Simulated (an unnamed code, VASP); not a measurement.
## Ag3Os in VASP and in the unnamed code

```
Ag Os
1.0
     1.39861   -2.42346   -0.00069
    -4.19754   -2.42434   -0.00759
    -0.01240   -0.01018   -9.79752
Ag Os
6 2
Direct
  0.49999 0.50033 0.99979
  0.00017 0.99849 0.00017
  0.00052 0.66945 0.25794
  0.50044 0.16844 0.25204
  0.99953 0.66667 0.74191
  0.49935 0.16563 0.74816
  0.49977 0.48923 0.49997
  0.00023 0.00842 0.50003
```

Change from the starting cell: cell x2, atoms moved at random (sigma 0.05 Å) and cell strained at random (1.5 %), then relaxed without symmetry.

Alike in both runs: functional PBE; k mesh 8 × 4 × 2; occupations gaussian, width 0.2 eV; no spin polarisation.

The unnamed code relaxed the structure, and its values are those at the end. VASP's run is a single point on that final structure, the one shown.

|  | VASP | unnamed code |
| --- | --- | --- |
| version | VASP 6.6.1 | unnamed code |
| potentials or method | VASP PAW PBE potentials, release 64 (Ag, Os), cutoff 520 eV | scalar-relativistic, plane waves, PAW |
| valence electrons in the cell | 82 | 146 |

|  | VASP | unnamed code | unnamed code less VASP |
| --- | --- | --- | --- |
| gap on the k mesh at the Fermi level (eV) | none | none | - |
| pressure (GPa) | -0.3 | 0.0 | +0.26 |
| rms of the force components (eV/Å) | 0.009 | 0.005 | -0.0043 |

A gap of «none» marks a metal or a gap that the smearing closes. With one functional, cell and mesh, what is left measures potentials, basis and numerics. VASP's potentials hold 82 valence electrons a cell and the unnamed code's 146, so a difference there can come from the potentials and not from the codes.

Spin-orbit coupling is off throughout.

How long it took:

|  | VASP | unnamed code |
| --- | --- | --- |
| wall time | not given | 191 s |
| run on | 1 core | 1 thread |
| processor | AMD EPYC 9R14 (Zen 4) | Intel Xeon at 2.7 GHz |
| launch command | `mpirun -np 1 vasp_std > vasp.out` | `dft run input.yaml --threads 1 --pin off --max-ram 2560MiB --backend cpu --events-out ev --progress --plain --runs-dir out` |

Each time is that of a single run on a shared host, so it is rough. The unnamed code's time covers its whole relaxation, of 6 steps. The unnamed code was a development build. These times show the scale of the cost.
